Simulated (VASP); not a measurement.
Runs of VASP 6.6.1 on ZrB. The structure is that of space group Fm-3m (No. 225), or close to it. The cells are those of the table. 

| cell | gap on the mesh (eV) | pressure (GPa) |
| --- | --- | --- |
| a = 3.477, b = 3.477, c = 4.806 Å, 4 atoms | none | 2.7 |
| a = 3.485, b = 3.485, c = 4.806 Å, 4 atoms | none | (a) |
| a = 3.450, b = 3.450, c = 5.002 Å, 4 atoms | none | -1.3 |
| a = 3.468, b = 3.468, c = 4.904 Å, 4 atoms | none | 0.1 |

Alike in all rows: task single point; level PBE; potentials or basis VASP PAW PBE potentials, release 64 (Zr_sv, B); no spin polarisation; k mesh 12 × 12 × 10; cutoff (eV) 520; smearing gaussian 0.1 eV.

Task: Fill in the values left out.

Result: (a) 2.0.

Caveats: the stress differs along the axes, from 0 to 8 GPa (at least some runs); the stress differs along the axes, from -1 to 8 GPa (at least some runs); the stress differs along the axes, from -6 to 1 GPa (at least some runs).

A k mesh can miss the band edges, and the runs leave out spin-orbit coupling on Zr.

A gap of «none» marks levels without a gap at the run's occupations.

Timing: 4 timed runs behind this (PBE single point; inputs of 4 atoms) took 2.3 to 2.7 min of wall time each, on one MPI rank of Intel Xeon 6975P-C (Granite Rapids). Launch command: `mpirun -np 1 vasp_std > vasp.out`. The hosts were shared, so the times are rough.
